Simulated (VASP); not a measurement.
Write the native input for VASP 6.6.1 that does the following.

```
Task                   : single point
Functional             : LDA
Potentials or basis    : VASP PAW LDA potentials, release 64 (Si, O)
Cutoff                 : 600 eV
k mesh                 : 6 × 6 × 8
Occupations            : gaussian, width 0.05 eV
Spin                   : no spin polarisation
Dipole correction      : no
Further INCAR settings : ALGO = Normal; EDIFF = 1e-06; NBANDS = 25
```

The structure of SiO2 lies in POSCAR:

```
SiO2
1.0
    4.1548619926      0.0000000000      0.0000000000
    0.0000000000      4.1548619926      0.0000000000
    0.0000000000      0.0000000000      2.6614337312
Si O
2 4
Direct
    0.5000000000      0.5000000000      0.5000000000
    0.0000000000      0.0000000000      0.0000000000
    0.6944352006      0.7223542988     -0.0435855301
    0.1944352006      0.8055647994      0.5000000000
    0.3055647994      0.3055647994      0.0000000000
    0.8055647994      0.1944352006      0.5000000000
```

This cell differs from its parent crystal: atom 3 (O) moved by +0.116 Å along [0 1 0] and -0.116 Å along [0 0 1].

The input as run:

INCAR

```
PREC = Accurate ; ENCUT = 600
EDIFF = 1E-6 ; ISMEAR = 0
SIGMA = 0.05 ; LREAL = F
LASPH = T ; NELM = 120
ALGO = Normal ; ISIF = 2
LWAVE = F ; LCHARG = T
GGA = CA ; LELF = T
LVHAR = T ; NBANDS = 25
GGA_COMPAT = F
```

KPOINTS

```
regular mesh
0
Gamma
  6 6 8
```

Potentials or basis: VASP PAW LDA potentials, release 64 (Si, O).

Run with:

```bash
$ cat potpaw_LDA.64/Si/POTCAR potpaw_LDA.64/O/POTCAR > POTCAR
$ mpirun -np 1 vasp_std > vasp.out
```

It gave:

```yaml
Pressure: 0.8 GPa
Largest_force: 3.203 eV/Å
Band_gap_on_the_k_mesh: 5.56 eV
```

Caveat: the cell differs from its parent crystal (atom 3 (O) moved by +0.116 Å along [0 1 0] and -0.116 Å along [0 0 1]); forces of over 1 eV/Å act on the atoms, so gaps and moduli don't describe the material at rest.

It took 4.1 min on 1 thread of Intel Xeon 8259CL (shared host), peak memory 0.27 GiB.
